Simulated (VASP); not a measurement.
Set up this calculation in VASP 6.6.1, as the native input.

| Property | Result |
| --- | --- |
| Task | single point |
| Functional | PBE |
| Dispersion | D3(BJ) |
| Potentials or basis | VASP PAW PBE potentials, release 64 (W_sv, Se) |
| Cutoff | 500 eV |
| k mesh | 12 × 12 × 2 |
| Occupations | gaussian, width 0.05 eV |
| Spin | no spin polarisation |
| Dipole correction | no |
| Further INCAR settings | ALGO = Normal; EDIFF = 1e-06; NBANDS = 35 |

The structure of WSe2 lies in POSCAR:

```
WSe2
1.0
    3.3025859281      0.0154931184      0.0166622378
   -1.6378755299      2.8245487018     -0.0034013378
    0.0649847795      0.0222011425     12.8538252201
W Se
2 4
Direct
    0.4464183828      0.8158162527      0.2647814303
    0.5528173554      0.2635099943      0.7316036812
    0.3348382472      0.5758065784      0.5974305604
    0.7292442187      0.4915575355      0.1212861659
    0.3511924697      0.6701078418      0.8922123243
    0.5854893263      0.1832017973      0.3926858379
```

This cell differs from its parent crystal: atoms moved at random and the cell strained at random.

One way to write it, as run:

INCAR

```
PREC = Accurate ; ENCUT = 500
EDIFF = 1E-6 ; ISMEAR = 0
SIGMA = 0.05 ; LREAL = False
LASPH = True ; NELM = 120
ALGO = Normal ; ISIF = 2
LWAVE = False ; LCHARG = False
GGA = PE ; IVDW = 12
NBANDS = 35 ; GGA_COMPAT = False
```

KPOINTS

```
regular mesh
0
Gamma
  12 12 2
```

Potentials or basis: VASP PAW PBE potentials, release 64 (W_sv, Se).

Launch:

```sh
$ cat potpaw_PBE.64/W_sv/POTCAR potpaw_PBE.64/Se/POTCAR > POTCAR
$ mpirun -np 1 vasp_std > vasp.out
```

It gave:

```
Pressure                   : 9.4 GPa
Largest force              : 17.211 eV/Å
Band gap on the k mesh     : zero (bands 26 and 27 overlap by 0.27 eV)
Dispersion energy per atom : -0.473 eV
```

Caveat: the cell differs from its parent crystal (atoms moved at random and the cell strained at random); the stress differs along the axes, from -3 to 24 GPa; spin-orbit coupling is left out, which moves the levels of the heavy elements; forces of over 1 eV/Å act on the atoms, so gaps and moduli don't describe the material at rest.

Run time: 5.5 min on 1 thread of Oxide Virtual Turin-like Processor (shared host), peak memory 0.54 GiB.
